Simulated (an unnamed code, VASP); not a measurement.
# One calculation of MgSnN, two programs

```
CELL_PARAMETERS angstrom
3.55058 0.00000 0.00000
-1.77529 3.07489 0.00000
0.00000 0.00000 4.82828
ATOMIC_POSITIONS crystal
Mg 0.00000 0.00000 0.50000
Sn 0.66667 0.33333 0.00000
N 0.66667 0.33333 0.50000
```

Change from the starting cell: species swapped into the LiNiN type (P-6m2, No. 187).

Alike in both runs: functional PBE; k mesh 6 × 6 × 4; occupations gaussian, width 0.1 eV; no spin polarisation.

The unnamed code relaxed the structure, and its values are those at the end. VASP's run is a single point on that final structure, the one shown.

```csv
,VASP,unnamed code
version,VASP 6.6.1,unnamed code
potentials or method,"VASP PAW PBE potentials, release 64 (Mg, Sn_d, N), cutoff 600 eV","scalar-relativistic, plane waves, PAW"
valence electrons in the cell,21,29
```

```tsv
	VASP	unnamed code	unnamed code less VASP
gap on the k mesh at the Fermi level (eV)	none	none	-
pressure (GPa)	-0.2	0.0	+0.17
```

A gap of «none» marks a metal or a gap that the smearing closes. VASP's potentials hold 21 valence electrons a cell and the unnamed code's 29, so a difference there can come from the potentials and not from the codes.

Cost of the runs:

|  | unnamed code | VASP |
| --- | --- | --- |
| wall time | 25 s | not given |
| run on | 1 thread | 1 core |
| processor | Arm Neoverse V2 | Intel Xeon 8259CL |
| launch command | `dft run input.yaml --threads 1 --pin off --max-ram 2560MiB --backend cpu --events-out ev --progress --plain --runs-dir out` | `mpirun -np 1 vasp_std > vasp.out` |

Each time is that of a single run on a host shared with other jobs, which can slow it. The unnamed code's time covers its whole relaxation, of 8 steps. The unnamed code was a development build. These times show the scale of the cost.
